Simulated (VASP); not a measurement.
Input of a VASP 6.6.1 run:

File INCAR:

```
SYSTEM = VSi
PREC = Accurate
ENCUT = 600
EDIFF = 1E-7
ISMEAR = -1
SIGMA = 0.1
LREAL = .FALSE.
LASPH = .TRUE.
NELM = 100
ALGO = Normal
ISIF = 3
LWAVE = .FALSE.
LCHARG = .FALSE.
GGA = CA
IBRION = 2
NSW = 60
EDIFFG = -0.005
PSTRESS = 390.0
```

File KPOINTS:

```
Automatic mesh
0
G
  14 14 14
  0 0 0
```

File POSCAR:

```
VSi
1.0
    0.0000000000      2.2586853212      2.2586853212
    2.2586853212      0.0000000000      2.2586853212
    2.2586853212      2.2586853212      0.0000000000
V Si
1 1
Direct
    0.0000000000      0.0000000000      0.0000000000
    0.5000000000      0.5000000000      0.5000000000
```

Potentials or basis: VASP PAW LDA potentials, release 64 (V_sv, Si).

Run with:

```console
$ cat potpaw_LDA.64/V_sv/POTCAR potpaw_LDA.64/Si/POTCAR > POTCAR
$ mpirun -np 1 vasp_std > vasp.out
```

Problem. Predict the relaxed cell.

Solution. a = 3.197 Å, b = 3.197 Å, c = 3.197 Å, α = 60.00°, β = 60.00°, γ = 60.00°.

Problem. What does it give for the space group after relaxing (to 0.1 Å)?

Solution. Fm-3m (No. 225).

Problem. Predict the relaxed volume.

Solution. 11.55 Å³/atom.

Final structure:
```xyz
2
Lattice="0.0000 2.2606 2.2606 2.2606 0.0000 2.2606 2.2606 2.2606 0.0000" Properties=species:S:1:pos:R:3 pbc="T T T"
V     0.0000    0.0000    0.0000
Si    2.2606    2.2606    2.2606
```

Caveat: the cell is relaxed towards a set pressure, so the run minimises the enthalpy, not the energy; an odd number of electrons without spin polarisation forces a metal; a magnetic or distorted state may lie lower.

Timing: the LDA cell relaxation behind this (2 atoms in its input) took 68 s (wall time) on one MPI rank of Intel Xeon 8481C. The host was shared with other jobs.
